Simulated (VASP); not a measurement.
Si6Sn: single point with PBE

Si6Sn:

```xyz
7
Lattice="0.0000 4.6377 4.6377 4.6377 0.0000 4.6377 4.6377 4.6377 0.0000" Properties=species:S:1:pos:R:3 pbc="T T T"
Si    6.3762    4.6377    4.6377
Si    2.8991    4.6377    4.6377
Si    4.6377    6.3762    4.6377
Si    4.6377    2.8991    4.6377
Si    4.6377    4.6377    6.3762
Si    4.6377    4.6377    2.8991
Sn    0.0000    0.0000    0.0000
```

The cell was generated, and may not be a known phase.

```yaml
Program: VASP 6.6.1
Task: single point
Functional: PBE
Potentials_or_basis: VASP PAW PBE potentials, release 64 (Si, Sn_d)
Cutoff: 500 eV
k_mesh: 4 × 4 × 4
Occupations: gaussian, width 0.2 eV
Spin: no spin polarisation
```

```json
{"Pressure": "0.0 GPa", "Largest force": "0.029 eV/Å", "Band gap on the k mesh": "zero (bands 19 and 20 overlap by 0.06 eV)"}
```

Forces in eV/Å, atoms in the order of the input:
```
Si   0.029  0.000  0.000
Si  -0.029  0.000  0.000
Si   0.000  0.029  0.000
Si   0.000 -0.029  0.000
Si   0.000  0.000  0.029
Si   0.000  0.000 -0.029
Sn   0.000  0.000  0.000
```

Levels at points of the mesh, in eV from the Fermi level:
```
           k point  band 16  band 17  band 18  band 19  band 20  band 21  band 22  band 23
(0.00, 0.00, 0.00)    -3.64    -3.64    -3.64    -2.27     1.66     1.66     1.66     2.18
(0.50, 0.00, 0.00)    -3.10    -1.10    -1.10    -0.06    -0.06     0.47     0.59     0.59
(0.50, 0.50, 0.00)    -2.92    -2.92    -2.92    -2.67     0.36     0.70     0.70     0.99
```

It took 45 s on 1 thread of Intel Xeon 8481C, on a shared host, peak memory 0.33 GiB.

Caveat: semilocal functionals underestimate gaps, and a narrow one can read as zero; spin-orbit coupling is left out, which moves the levels of the heavy elements.
